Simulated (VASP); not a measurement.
# ZnCu2 (P-3m1) in VASP: notebook

ZnCu2 is run at these levels: PBEsol; tasks: single point.

All numbers are computed with VASP 6.6.1; they aren't measurements. Logs are shortened: lines on timing, memory, paths and dates and some standing lists are left out, and cuts for length are marked.

**1. The cell of the first run**

The structure is trigonal, space group P-3m1 (No. 164). The conventional cell has a = 2.593 Å, b = 2.593 Å, c = 6.166 Å, α = 90.00°, β = 90.00°, γ = 120.00°. Zn (site symmetry -3m) has 6 Cu at 2.56 Å and 6 Zn at 2.59 Å within 3.4 Å. Within 3.3 Å of Cu (site symmetry 3m) lie 9 Cu at 2.50 to 2.59 Å and 3 Zn at 2.56 Å.

**2. Single point, PBEsol**

Input file INCAR:

```
SYSTEM = ZnCu2
PREC = Accurate ; ENCUT = 600
EDIFF = 1E-6 ; ISMEAR = 1
SIGMA = 0.05 ; LREAL = .False.
LASPH = .True. ; NELM = 120
ALGO = Normal ; ISIF = 2
LWAVE = .False. ; LCHARG = .True.
GGA = PS ; LELF = .True.
LVHAR = .True. ; NBANDS = 24
GGA_COMPAT = .False.
```

Input file KPOINTS:

```
regular mesh
0
Gamma
  7 7 3
  0 0 0
```

Input file POSCAR:

```
ZnCu2
1.0
    2.5928682343      0.0000000000      0.0000000000
   -1.2964341171      2.2454898048      0.0000000000
    0.0000000000      0.0000000000      6.1663489114
Zn Cu
1 2
Direct
    0.0000000000      0.0000000000      0.0000000000
    0.3333333333      0.6666666667      0.6624596713
    0.6666666667      0.3333333333      0.3375403287
```

Potentials or basis: VASP PAW PBE potentials, release 64 (Zn, Cu).

The run is started by

```sh
$ cat potpaw_PBE.64/Zn/POTCAR potpaw_PBE.64/Cu/POTCAR > POTCAR
$ mpirun -np 1 vasp_std > vasp.out
```

OUTCAR:

```text
SYSTEM = ZnCu2
   PREC = Accurate
   ENCUT = 600
   EDIFF = 1E-6
   ISMEAR = 1
   LREAL = .False.
   LASPH = .True.
   NELM = 120
   ISIF = 2
   GGA = PS

 ion  position               nearest neighbor table
   1  0.000  0.000  0.000-   2 2.56   3 2.56   3 2.56   2 2.56   3 2.56   2 2.56
   2  0.333  0.667  0.662-   3 2.50   3 2.50   3 2.50   1 2.56   1 2.56   1 2.56
   3  0.667  0.333  0.338-   2 2.50   2 2.50   2 2.50   1 2.56   1 2.56   1 2.56

  LATTYP: Found a hexagonal cell.
 ALAT       =     2.5928682343
 C/A-ratio  =     2.3781960185

  Lattice vectors:

 A1 = (   2.5928682343,   0.0000000000,   0.0000000000)
 A2 = (  -1.2964341171,   2.2454898048,   0.0000000000)
 A3 = (   0.0000000000,   0.0000000000,   6.1663489114)

Analysis of symmetry for initial positions (statically):
=====================================================================
 Subroutine PRICEL returns:
 Original cell was already a primitive cell.

 Routine SETGRP: Setting up the symmetry group for a
 hexagonal supercell.

 Subroutine GETGRP returns: Found 12 space group operations
 (whereof 12 operations were pure point group operations)
 out of a pool of 24 trial point group operations.

The static configuration has the point symmetry D_3d.

Analysis of symmetry for dynamics (positions and initial velocities):
=====================================================================
 Subroutine PRICEL returns:
 Original cell was already a primitive cell.

 Routine SETGRP: Setting up the symmetry group for a
 hexagonal supercell.

 Subroutine GETGRP returns: Found 12 space group operations
 (whereof 12 operations were pure point group operations)
 out of a pool of 24 trial point group operations.

The dynamic configuration has the point symmetry D_3d.

 Subroutine INISYM returns: Found 12 space group operations
 (whereof 12 operations are pure point group operations),
 and found     1 'primitive' translations

----------------------------------------------------------------------------------------

                                     Primitive cell

  volume of cell :      35.9021

  direct lattice vectors                    reciprocal lattice vectors
     2.592868234  0.000000000  0.000000000     0.385673281  0.222668568  0.000000000
    -1.296434117  2.245489805  0.000000000     0.000000000  0.445337137  0.000000000
     0.000000000  0.000000000  6.166348911     0.000000000  0.000000000  0.162170518

  length of vectors
     2.592868234  2.592868273  6.166348911     0.445337143  0.445337137  0.162170518

  position of ions in fractional coordinates (direct lattice)
     0.000000000  0.000000000  0.000000000
     0.333333333  0.666666667  0.662459671
     0.666666667  0.333333333  0.337540329

  ion indices of the primitive-cell ions
   primitive index   ion index
                 1           1
                 2           2
                 3           3

----------------------------------------------------------------------------------------

 KPOINTS: regular mesh

Automatic generation of k-mesh.
 Grid dimensions read from file:
 generate k-points for:    7    7    3

 Generating k-lattice:

  Cartesian coordinates                     Fractional coordinates (reciprocal lattice)
     0.055096183  0.031809795  0.000000000     0.142857143  0.000000000  0.000000000
     0.000000000  0.063619591  0.000000000     0.000000000  0.142857143  0.000000000
     0.000000000  0.000000000  0.054056839     0.000000000  0.000000000  0.333333333

  Length of vectors
     0.063619592  0.063619591  0.054056839

  Shift w.r.t. Gamma in fractional coordinates (k-lattice)
     0.000000000  0.000000000  0.000000000

 Subroutine IBZKPT returns following result:
 ===========================================

 Found     20 irreducible k-points:

 Following reciprocal coordinates:
            Coordinates               Weight
  0.000000  0.000000  0.000000      1.000000
  0.142857  0.000000  0.000000      6.000000
  0.285714  0.000000  0.000000      6.000000
  0.428571  0.000000  0.000000      6.000000
  0.142857  0.142857  0.000000      6.000000
  0.285714  0.142857  0.000000     12.000000
[... 12 lines left out ...]
  0.428571  0.142857  0.333333     12.000000
  0.285714  0.285714  0.333333     12.000000
   k-points           NKPTS =     20   k-points in BZ     NKDIM =     20   number of bands    NBANDS=     24
   number of dos      NEDOS =    301   number of ions     NIONS =      3
   total plane-waves  NPLWV =  28800
   dimension x,y,z NGX =    24 NGY =   24 NGZ =   50
   dimension x,y,z NGXF=    48 NGYF=   48 NGZF=  100
   ions per type =               1   2
   NGX,Y,Z   is equivalent  to a cutoff of  15.39, 15.39, 13.48 a.u.
   NGXF,Y,Z  is equivalent  to a cutoff of  30.78, 30.78, 26.96 a.u.
 SYSTEM =  ZnCu2
   PREC   = accura    normal or accurate (medium, high low for compatibility)
   ISTART =      0    job   : 0-new  1-cont  2-samecut
   ICHARG =      2    charge: 1-file 2-atom 10-const
   ISPIN  =      1    spin polarized calculation?
   LNONCOLLINEAR =      F non collinear calculations
   LSORBIT =      F    spin-orbit coupling
   LASPH  =      T    aspherical Exc in radial PAW
   ENCUT  =  600.0 eV  44.10 Ry    6.64 a.u.   5.18  5.18 12.32*2*pi/ulx,y,z
   NELM   =    120;   NELMIN=  2; NELMDL= -5     # of ELM steps
   EDIFF  = 0.1E-05   stopping-criterion for ELM
   LREAL  =      F    real-space projection
[... 7 lines left out ...]
   TEBEG  =    0.0;   TEEND  =   0.0 temperature during run
   PSTRESS=    0.0 pullay stress
   NELECT =      34.0000    total number of electrons
   NUPDOWN=      -1.0000    fix difference up-down
   EMIN   =  10.00;   EMAX   =-10.00  energy-range for DOS
   EFERMI =   0.00;   METHOD = LEGACY
   ISMEAR =     1;   SIGMA  =   0.05  broadening in eV -4-tet -1-fermi 0-gaus
   EFERMI_NEDOS =   21; number of points for ismear=-14 and -15
   IALGO  =     38    algorithm
   IMIX   =      4    mixing-type and parameters
     AMIX     =   0.40;   BMIX     =  1.00
     AMIX_MAG =   1.60;   BMIX_MAG =  1.00
  volume/ion in A,a.u.               =      11.97        80.76
  Fermi-wavevector in a.u.,A,eV,Ry     =   1.607661  3.038040 35.165282  2.584575
  Thomas-Fermi vector in A             =   2.703654
   LORBIT       =      0    0 simple, 1 ext, 2 COOP (PROOUT), +10 PAW based schemes
   GGA     = PS    functional components
   LHFCALC =     F    Hartree Fock is set to
   AEXX    =    0.0000 exact exchange contribution
   IVDW    =     0    specifies the selected vdW correction
   LEPSILON=     F    determine dielectric tensor
   LRPA    =     F    only Hartree local field effects (RPA)
 non-spin polarized calculation
 Methfessel and Paxton  Order N= 1 SIGMA  =   0.05
  energy-cutoff  :      600.00
  volume of cell :       35.90
 maximum number of plane-waves:      1209
 NGX is ok and might be reduce to    24

 number of electron      34.0000017 magnetization

 Free energy of the ion-electron system (eV)
  ---------------------------------------------------
  ext. energy  EPLUGINS =         0.00000000
  ---------------------------------------------------
  free energy    TOTEN  =       -10.29068734 eV

  energy without entropy =      -10.28984306  energy(sigma->0) =      -10.29040591

 E-fermi :   6.2798     XC(G=0): -12.9011

 val. band max:        6.2643881990   @ k =   0.4286   0.0000   0.0000
 cond. band min:       6.5329773993   @ k =   0.4286   0.1429   0.3333
 fundamental gap:      0.2685892003
 Fermi energy:         6.2798078051

 k-point     1 :       0.0000    0.0000    0.0000
  band No.  band energies     occupation
      1      -4.1511      2.00000
      2      -2.0138      2.00000
      3      -1.2538      2.00000
      4      -1.2538      2.00000
      5      -0.7181      2.00000
      6      -0.7181      2.00000
[... 16 lines left out ...]
     23      26.8603      0.00000
     24      27.0448      0.00000

 k-point     2 :       0.1429    0.0000    0.0000
  band No.  band energies     occupation
      1      -3.5214      2.00000
      2      -1.7821      2.00000
      3      -1.3307      2.00000
      4      -1.0983      2.00000
      5      -1.0616      2.00000
      6      -0.7493      2.00000
[... 16 lines left out ...]
     23      23.6072      0.00000
     24      23.8837      0.00000

 k-point     3 :       0.2857    0.0000    0.0000
  band No.  band energies     occupation
      1      -2.1333      2.00000
      2      -1.4695      2.00000
      3      -1.4485      2.00000
      4      -1.0071      2.00000
      5      -0.8261      2.00000
      6      -0.7246      2.00000
[... 16 lines left out ...]
     23      17.8493      0.00000
     24      19.5181      0.00000

 k-point     4 :       0.4286    0.0000    0.0000
  band No.  band energies     occupation
      1      -2.0848      2.00000
      2      -1.7023      2.00000
      3      -1.0984      2.00000
      4      -0.8793      2.00000
      5      -0.4124      2.00000
      6       1.0144      2.00000
[... 16 lines left out ...]
     23      18.2870      0.00000
     24      19.4895      0.00000

 k-point     5 :       0.1429    0.1429    0.0000
  band No.  band energies     occupation
      1      -2.3759      2.00000
      2      -1.4846      2.00000
      3      -1.4827      2.00000
      4      -1.3439      2.00000
      5      -0.8346      2.00000
      6      -0.7253      2.00000
[... 343 lines left out ...]
 k-point    18 :      -0.1429    0.4286    0.3333
  band No.  band energies     occupation
      1      -1.7962      2.00000
      2      -1.5970      2.00000
      3      -1.1568      2.00000
      4      -0.9651      2.00000
      5      -0.9275      2.00000
      6       0.7446      2.00000
[... 16 lines left out ...]
     23      17.0233      0.00000
     24      18.0704      0.00000

 k-point    19 :       0.4286    0.1429    0.3333
  band No.  band energies     occupation
      1      -1.9059      2.00000
      2      -1.6587      2.00000
      3      -1.0602      2.00000
      4      -1.0199      2.00000
      5      -0.6721      2.00000
      6       1.7399      2.00000
[... 16 lines left out ...]
     23      16.4841      0.00000
     24      16.8297      0.00000

 k-point    20 :       0.2857    0.2857    0.3333
  band No.  band energies     occupation
      1      -1.5501      2.00000
      2      -1.4671      2.00000
      3      -1.2291      2.00000
      4      -1.1525      2.00000
      5      -1.0235      2.00000
      6       2.0784      2.00000
[... 16 lines left out ...]
     23      16.3635      0.00000
     24      16.8308      0.00000

------------------------ aborting loop because EDIFF is reached ----------------------------------------

  FORCE on cell =-STRESS in cart. coord.  units (eV):
  Direction    XX          YY          ZZ          XY          YZ          ZX
  --------------------------------------------------------------------------------------
  -------------------------------------------------------------------------------------
  Total        0.2439830      0.2439830      0.2957517      0.0000000      0.0000000      0.0000000
  in kB       10.8880587     10.8880591     13.1983064      0.0000000      0.0000000      0.0000000
  external PRESSURE =      11.6581414 kB  Pullay stress =       0.0000000 kB

 VOLUME and BASIS-vectors are now :
 -----------------------------------------------------------------------------
  energy-cutoff  :      600.00
  volume of cell :       35.90
      direct lattice vectors                 reciprocal lattice vectors
     2.592868234  0.000000000  0.000000000     0.385673281  0.222668568  0.000000000
    -1.296434117  2.245489805  0.000000000     0.000000000  0.445337137  0.000000000
     0.000000000  0.000000000  6.166348911     0.000000000  0.000000000  0.162170518

 POSITION                                       TOTAL-FORCE (eV/Angst)
 -----------------------------------------------------------------------------------
      0.00000      0.00000      0.00000        -0.000000      0.000000      0.000000
     -0.00000      1.49699      4.08496         0.000000      0.000000     -0.008908
      1.29643      0.74850      2.08139        -0.000000      0.000000      0.008908
 -----------------------------------------------------------------------------------
    total drift:                               -0.000000      0.000000      0.000000

  FREE ENERGIE OF THE ION-ELECTRON SYSTEM (eV)
  ---------------------------------------------------
  free  energy   TOTEN  =       -10.2906873420 eV

  energy  without entropy=      -10.2898430595  energy(sigma->0) =      -10.29040591
```

Wall time 21 s (1 thread of Intel Xeon (Emerald Rapids), shared host); peak memory 0.18 GiB.

Results:

- Free energy: -10.2907 eV
- Pressure: 1.2 GPa
- Largest force: 0.009 eV/Å
- Band gap on the k mesh: zero (bands 17 and 18 overlap by 4.47 eV)

Forces on the atoms (eV/Å):
```
Zn   0.000  0.000  0.000
Cu   0.000  0.000 -0.009
Cu   0.000  0.000  0.009
```

Stress tensor (GPa, compression positive):
```
1.09 0.00 0.00
0.00 1.09 0.00
0.00 0.00 1.32
```

Levels at points of the mesh, in eV from the Fermi level:
```tsv
k point	band 14	band 15	band 16	band 17	band 18	band 19	band 20	band 21
(0.00, 0.00, 0.00)	-2.99	-2.37	-2.37	-2.03	-2.03	7.51	8.49	19.66
```

Caveat: the k points lie up to 0.40 Å⁻¹ apart, too coarse for converged energies and pressures of a metal; the PAW data sets were made with another functional, which shifts forces and pressure a little.

**3. Single point, PBEsol**

This run uses another cell than the first one, of 12.13 Å³/atom.

Input file INCAR:

```
PREC = Accurate ; ENCUT = 600
EDIFF = 1E-6 ; ISMEAR = 1
SIGMA = 0.05 ; LREAL = F
LASPH = T ; NELM = 120
ALGO = Normal ; ISIF = 2
LWAVE = F ; LCHARG = F
GGA = PS ; NBANDS = 24
GGA_COMPAT = F
```

Input file KPOINTS:

```
regular mesh
0
Gamma
  7 7 3
```

Input file POSCAR:

```
ZnCu2
1.0
    2.5838260000      0.0000000000      0.0000000000
   -1.2919130000      2.2376590000      0.0000000000
    0.0000000000      0.0000000000      6.2933740000
Zn Cu
1 2
Direct
    0.0000000000      0.0000000000      0.0000000000
    0.3333333333      0.6666666667      0.6621410000
    0.6666666667      0.3333333333      0.3378590000
```

Potentials or basis: VASP PAW PBE potentials, release 64 (Zn, Cu).

The run is started by

```sh
$ cat potpaw_PBE.64/Zn/POTCAR potpaw_PBE.64/Cu/POTCAR > POTCAR
$ mpirun -np 1 vasp_std > vasp.out
```

Run time: 20 s. Hardware: 1 thread of Intel Xeon 8481C, shared host; peak memory 0.18 GiB.

Results (log left out):

* Free energy: -10.2832 eV
* Pressure: -0.8 GPa
* Largest force: 0.035 eV/Å
* Band gap on the k mesh: zero (bands 17 and 18 overlap by 4.47 eV)

Forces in eV/Å, atoms in the order of the input:
```
Zn   0.000  0.000  0.000
Cu   0.000  0.000 -0.035
Cu   0.000  0.000  0.035
```

Stress tensor (GPa, compression positive):
```
 0.55  0.00  0.00
 0.00  0.55  0.00
 0.00  0.00 -3.61
```

Levels at points of the mesh, in eV from the Fermi level:
| k point | band 14 | band 15 | band 16 | band 17 | band 18 | band 19 | band 20 | band 21 |
| --- | --- | --- | --- | --- | --- | --- | --- | --- |
| (0.00, 0.00, 0.00) | -2.91 | -2.30 | -2.30 | -1.97 | -1.97 | 6.93 | 7.92 | 19.96 |

Caveat: the k points lie up to 0.40 Å⁻¹ apart, too coarse for converged energies and pressures of a metal; the PAW data sets were made with another functional, which shifts forces and pressure a little.

(Part 1 of 2 ends here.)

The gap in the log of VASP goes by the Fermi energy; the results here count the filled bands.